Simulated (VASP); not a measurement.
# DyMgF (P4mm) in VASP: relaxation of cell and atoms with PBE

Aim: the relaxation of cell and atoms of DyMgF with PBE.

Everything below comes from runs of VASP 6.6.1. Logs are shortened: lines on timing, memory, paths and dates and some standing lists are left out, and cuts for length are marked.

**1. The cell of the first run**

It takes space group P4mm (No. 99, tetragonal). Conventional cell: a = 3.118 Å, b = 3.118 Å, c = 6.579 Å, α = 90.00°, β = 90.00°, γ = 90.00°. Within 4.1 Å of Dy (site symmetry 4mm) lie 4 Dy at 3.12 Å and 4 F at 3.23 Å and 2 Mg at 3.28 to 3.30 Å. Mg (site symmetry 4mm) has 4 F at 2.40 Å and 4 Mg at 3.12 Å and 2 Dy at 3.28 to 3.30 Å within 3.4 Å. F (site symmetry 4mm) has 4 Mg at 2.40 Å and 4 F at 3.12 Å and 4 Dy at 3.23 Å within 3.3 Å.

The cell was generated, and may not be a known phase.

**2. Relaxation of cell and atoms, PBE**

Input file INCAR:

```
SYSTEM = DyMgF
PREC = Accurate
ENCUT = 600
EDIFF = 1E-7
ISMEAR = 0
SIGMA = 0.2
LREAL = .False.
LASPH = .True.
NELM = 200
ALGO = Normal
ISIF = 3
LWAVE = .False.
LCHARG = .False.
GGA = PE
IBRION = 2
NSW = 36
EDIFFG = -0.08
GGA_COMPAT = .False.
NELMIN = 4
LMAXMIX = 6
```

Input file KPOINTS:

```
Automatic mesh
0
Gamma
  6 6 3
  0 0 0
```

Input file POSCAR:

```
DyMgF
1.0
    3.1177656300      0.0000000000      0.0000000000
    0.0000000000      3.1177656300      0.0000000000
    0.0000000000      0.0000000000      6.5792275200
Dy Mg F
1 1 1
Direct
    0.5000000000      0.5000000000      0.8570805600
    0.5000000000      0.5000000000      0.3551653600
    0.0000000000      0.0000000000      0.4975024800
```

Potentials or basis: VASP PAW PBE potentials, release 64 (Dy_3, Mg, F), 4f in core.

The run is started by

```console
$ cat potpaw_PBE.64/Dy_3/POTCAR potpaw_PBE.64/Mg/POTCAR potpaw_PBE.64/F/POTCAR > POTCAR
$ mpirun -np 1 vasp_std > vasp.out
```

OUTCAR:

```text
SYSTEM = DyMgF
   PREC = Accurate
   ENCUT = 600
   EDIFF = 1E-7
   ISMEAR = 0
   LREAL = .False.
   LASPH = .True.
   NELM = 200
   ISIF = 3
   GGA = PE
   IBRION = 2
   NSW = 36
   EDIFFG = -0.08
   NELMIN = 4

 ion  position               nearest neighbor table
   1  0.500  0.500  0.857-   2 3.28   2 3.30
   2  0.500  0.500  0.355-   3 2.40   3 2.40   3 2.40   3 2.40   1 3.28   1 3.30
   3  0.000  0.000  0.498-   2 2.40   2 2.40   2 2.40   2 2.40

  LATTYP: Found a simple tetragonal cell.
 ALAT       =     3.1177656300
 C/A-ratio  =     2.1102380040

  Lattice vectors:

 A1 = (   3.1177656300,   0.0000000000,   0.0000000000)
 A2 = (   0.0000000000,   3.1177656300,   0.0000000000)
 A3 = (   0.0000000000,   0.0000000000,   6.5792275200)

Analysis of symmetry for initial positions (statically):
=====================================================================
 Subroutine PRICEL returns:
 Original cell was already a primitive cell.

 Routine SETGRP: Setting up the symmetry group for a
 simple tetragonal supercell.

 Subroutine GETGRP returns: Found  8 space group operations
 (whereof  8 operations were pure point group operations)
 out of a pool of 16 trial point group operations.

The static configuration has the point symmetry C_4v.

Analysis of symmetry for dynamics (positions and initial velocities):
=====================================================================
 Subroutine PRICEL returns:
 Original cell was already a primitive cell.

 Routine SETGRP: Setting up the symmetry group for a
 simple tetragonal supercell.

 Subroutine GETGRP returns: Found  8 space group operations
 (whereof  8 operations were pure point group operations)
 out of a pool of 16 trial point group operations.

The dynamic configuration has the point symmetry C_4v.

 Subroutine INISYM returns: Found  8 space group operations
 (whereof  8 operations are pure point group operations),
 and found     1 'primitive' translations

----------------------------------------------------------------------------------------

                                     Primitive cell

  volume of cell :      63.9531

  direct lattice vectors                    reciprocal lattice vectors
     3.117765630  0.000000000  0.000000000     0.320742518  0.000000000  0.000000000
     0.000000000  3.117765630  0.000000000     0.000000000  0.320742518  0.000000000
     0.000000000  0.000000000  6.579227520     0.000000000  0.000000000  0.151993528

  length of vectors
[... 88 lines left out ...]
   TEBEG  =    0.0;   TEEND  =   0.0 temperature during run
   PSTRESS=    0.0 pullay stress
   NELECT =      18.0000    total number of electrons
   NUPDOWN=      -1.0000    fix difference up-down
   EMIN   =  10.00;   EMAX   =-10.00  energy-range for DOS
   EFERMI =   0.00;   METHOD = LEGACY
   ISMEAR =     0;   SIGMA  =   0.20  broadening in eV -4-tet -1-fermi 0-gaus
   EFERMI_NEDOS =   21; number of points for ismear=-14 and -15
   IALGO  =     38    algorithm
   IMIX   =      4    mixing-type and parameters
     AMIX     =   0.40;   BMIX     =  1.00
     AMIX_MAG =   1.60;   BMIX_MAG =  1.00
  volume/ion in A,a.u.               =      21.32       143.86
  Fermi-wavevector in a.u.,A,eV,Ry     =   1.072865  2.027421 15.660839  1.151039
  Thomas-Fermi vector in A             =   2.208648
   LORBIT       =      0    0 simple, 1 ext, 2 COOP (PROOUT), +10 PAW based schemes
   GGA     = PE    functional components
   LHFCALC =     F    Hartree Fock is set to
   AEXX    =    0.0000 exact exchange contribution
   IVDW    =     0    specifies the selected vdW correction
   LEPSILON=     F    determine dielectric tensor
   LRPA    =     F    only Hartree local field effects (RPA)
 conjugate gradient relaxation of ions
 non-spin polarized calculation
 Gauss-broadening in eV      SIGMA  =   0.20
  energy-cutoff  :      600.00
  volume of cell :       63.95
 maximum number of plane-waves:      2152
 NGX is ok and might be reduce to    28

--------------------------------------- Ionic step        1  -------------------------------------------

 number of electron      17.9999997 magnetization

 Free energy of the ion-electron system (eV)
  ---------------------------------------------------
  ext. energy  EPLUGINS =         0.00000000
  ---------------------------------------------------
  free energy    TOTEN  =       -10.37681476 eV

  energy without entropy =      -10.33131901  energy(sigma->0) =      -10.35406689

------------------------ aborting loop because EDIFF is reached ----------------------------------------

  FORCE on cell =-STRESS in cart. coord.  units (eV):
  Direction    XX          YY          ZZ          XY          YZ          ZX
  --------------------------------------------------------------------------------------
  -------------------------------------------------------------------------------------
  Total       -0.0159492     -0.0159492      1.3292143      0.0000000      0.0000000      0.0000000
  in kB       -0.3995655     -0.3995655     33.2999621      0.0000000      0.0000000      0.0000000
  external PRESSURE =      10.8336103 kB  Pullay stress =       0.0000000 kB
[... 92 lines left out ...]
  FREE ENERGIE OF THE ION-ELECTRON SYSTEM (eV)
  ---------------------------------------------------
  free  energy   TOTEN  =       -10.5465652874 eV

  energy  without entropy=      -10.5077578530  energy(sigma->0) =      -10.52716157

[... ionic steps 4 to 9 ...]

--------------------------------------- Ionic step       10  -------------------------------------------

 number of electron      18.0000006 magnetization

------------------------ aborting loop because EDIFF is reached ----------------------------------------
[... 69 lines left out ...]
--------------------------------------- Ionic step       12  -------------------------------------------

 number of electron      18.0000003 magnetization

 Free energy of the ion-electron system (eV)
  ---------------------------------------------------
  ext. energy  EPLUGINS =         0.00000000
  ---------------------------------------------------
  free energy    TOTEN  =       -10.83571042 eV

  energy without entropy =      -10.79646429  energy(sigma->0) =      -10.81608735

 E-fermi :   2.5345     XC(G=0):  -8.6823

 val. band max:        2.5162349403   @ k =   0.1667   0.0000   0.0000
 cond. band min:       2.5837370375   @ k =   0.0000   0.0000   0.0000
 fundamental gap:      0.0675020972
 Fermi energy:         2.5344720098

 k-point     1 :       0.0000    0.0000    0.0000
  band No.  band energies     occupation
      1     -23.1266      2.00000
      2     -21.0972      2.00000
      3     -20.3202      2.00000
      4     -20.3202      2.00000
      5      -4.6976      2.00000
      6      -4.3039      2.00000
      7      -4.3039      2.00000
      8      -1.6979      2.00000
      9       0.5085      2.00000
     10       1.8381      2.00000
     11       2.5837      0.72757
     12       4.2878      0.00000
     13       7.5126      0.00000
[... 332 lines left out ...]
  FREE ENERGIE OF THE ION-ELECTRON SYSTEM (eV)
  ---------------------------------------------------
  free  energy   TOTEN  =       -10.8357104184 eV

  energy  without entropy=      -10.7964642861  energy(sigma->0) =      -10.81608735

 reached required accuracy - stopping structural energy minimisation
```

OSZICAR:

```text
N       E                     dE             d eps       ncg     rms          rms(c)
DAV:   1     0.110646371768E+03    0.11065E+03   -0.90391E+03   520   0.136E+03
DAV:   2     0.759050552159E+01   -0.10306E+03   -0.98478E+02   556   0.346E+02
DAV:   3    -0.107407860846E+02   -0.18331E+02   -0.17518E+02   788   0.935E+01
[... 131 lines left out ...]
DAV:   4    -0.108357228321E+02    0.68805E-03   -0.12583E-03   676   0.257E-01    0.793E-02
DAV:   5    -0.108357096968E+02    0.13135E-04   -0.10442E-04   679   0.886E-02    0.330E-02
DAV:   6    -0.108357101101E+02   -0.41328E-06   -0.86884E-06   610   0.261E-02    0.742E-03
DAV:   7    -0.108357104491E+02   -0.33899E-06   -0.64852E-07   620   0.702E-03    0.188E-03
DAV:   8    -0.108357104184E+02    0.30660E-07   -0.18232E-07   445   0.421E-03
  12 F= -.10835710E+02 E0= -.10816087E+02  d E =-.186691E-02
```

Wall time 3.8 min (1 thread of Intel Xeon 8481C, shared host); peak memory 0.23 GiB.

Results:

```
Free energy                           : -10.8357 eV
Relaxed volume                        : 23.75 Å³/atom
Relaxed cell                          : a = 3.032 Å, b = 3.032 Å, c = 7.751 Å, α = 90.00°, β = 90.00°, γ = 90.00°
Space group after relaxing (to 0.1 Å) : P4mm (No. 99)
Energy gained by relaxing             : 153.0 meV/atom
Ionic steps                           : 12
Pressure after relaxing               : 0.0 GPa
Largest force after relaxing          : 0.029 eV/Å
Band gap on the k mesh                : zero (bands 9 and 10 overlap by 1.42 eV)
```

Forces in eV/Å, atoms in the order of the input:
```
Dy   0.000  0.000  0.029
Mg   0.000  0.000 -0.029
F    0.000  0.000  0.000
```

Step by step:
```
step  energy change (eV)  largest force (eV/Å)  pressure (GPa)  volume (Å³)
   1              0.0000                0.8832            1.08        63.95
   2             -0.0762                0.7040            0.11        65.29
   3             -0.1698                0.5082           -1.55        68.52
   4             -0.1762                0.5760           -1.90        69.48
   5             -0.2460                0.6560           -0.30        66.75
   6             -0.2671                0.6789            1.36        64.50
   7             -0.3265                0.5460            1.75        64.54
   8             -0.3823                0.4091            2.77        64.60
   9             -0.4520                0.1290            0.50        69.59
  10             -0.4570                0.0341           -0.25        71.60
  11             -0.4570                0.0404           -0.20        71.46
  12             -0.4589                0.0292            0.04        71.24
```

Final structure:
```
CELL_PARAMETERS angstrom
3.03168 0.00000 0.00000
0.00000 3.03168 0.00000
0.00000 0.00000 7.75104
ATOMIC_POSITIONS crystal
Dy 0.50000 0.50000 0.92970
Mg 0.50000 0.50000 0.34611
F 0.00000 0.00000 0.43395
```

Levels at points of the mesh, in eV from the Fermi level:
| k point | band 6 | band 7 | band 8 | band 9 | band 10 | band 11 | band 12 | band 13 |
| --- | --- | --- | --- | --- | --- | --- | --- | --- |
| (0.00, 0.00, 0.00) | -6.84 | -6.84 | -4.23 | -2.03 | -0.70 | 0.05 | 1.75 | 4.98 |
| (0.50, 0.00, 0.00) | -6.74 | -6.73 | -0.99 | -0.85 | 0.32 | 1.15 | 2.63 | 3.69 |
| (0.50, 0.50, 0.00) | -8.07 | -6.46 | -2.08 | 0.69 | 0.69 | 1.89 | 4.54 | 4.54 |

Caveat: a cell axis changed by over 15 % at a fixed basis, so the end point is rough; spin-orbit coupling is left out, which moves the levels of the heavy elements; the 4f electrons are frozen in the core, so they carry no moment and show no levels; the run has no spin polarisation.

The gap in the log of VASP goes by the Fermi energy; the results here count the filled bands.